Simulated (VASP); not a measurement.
Input of a VASP 6.6.1 run:

Contents of INCAR:

```
SYSTEM = Cd4Se3
PREC = Accurate ; ENCUT = 500
EDIFF = 1E-6 ; ISMEAR = 0
SIGMA = 0.2 ; LREAL = .FALSE.
LASPH = .TRUE. ; NELM = 120
ALGO = Normal ; ISIF = 2
LWAVE = .FALSE. ; LCHARG = .FALSE.
GGA = PE ; NBANDS = 42
GGA_COMPAT = .FALSE.
```

KPOINTS

```
Automatic mesh
0
G
  3 3 3
  0 0 0
```

File POSCAR:

```
Cd4Se3
1.0
    6.2767146871     -0.0000000030      0.0000000000
   -3.1383573410      5.4357943729      0.0000000000
    0.0000000000      0.0000000000      5.1098901154
Cd Se
4 3
Direct
    0.0000000000      0.0000000000      0.2503512414
    0.0000000000      0.0000000000      0.7496487586
    0.3333333333      0.6666666667      0.5000000000
    0.6666666667      0.3333333333      0.5000000000
    0.5000000000      0.0000000000      0.0000000000
    0.0000000000      0.5000000000      0.0000000000
    0.5000000000      0.5000000000      0.0000000000
```

Potentials or basis: VASP PAW PBE potentials, release 64 (Cd, Se).

Command:

```bash
$ cat potpaw_PBE.64/Cd/POTCAR potpaw_PBE.64/Se/POTCAR > POTCAR
$ mpirun -np 1 vasp_std > vasp.out
```

Predict the largest force.

0.011 eV/Å.

Predict the band gap on the k mesh.

zero (bands 33 and 34 overlap by 1.66 eV).

Stress tensor (GPa, compression positive):
```
0.08 0.00 0.00
0.00 0.08 0.00
0.00 0.00 0.42
```

Caveat: the k points lie up to 0.41 Å⁻¹ apart, too coarse for converged energies and pressures of a metal.

Cost: the PBE single point behind this (7 atoms in its input) took 50 s on one MPI rank of Intel Xeon 8481C. The host was shared, so the time is rough.
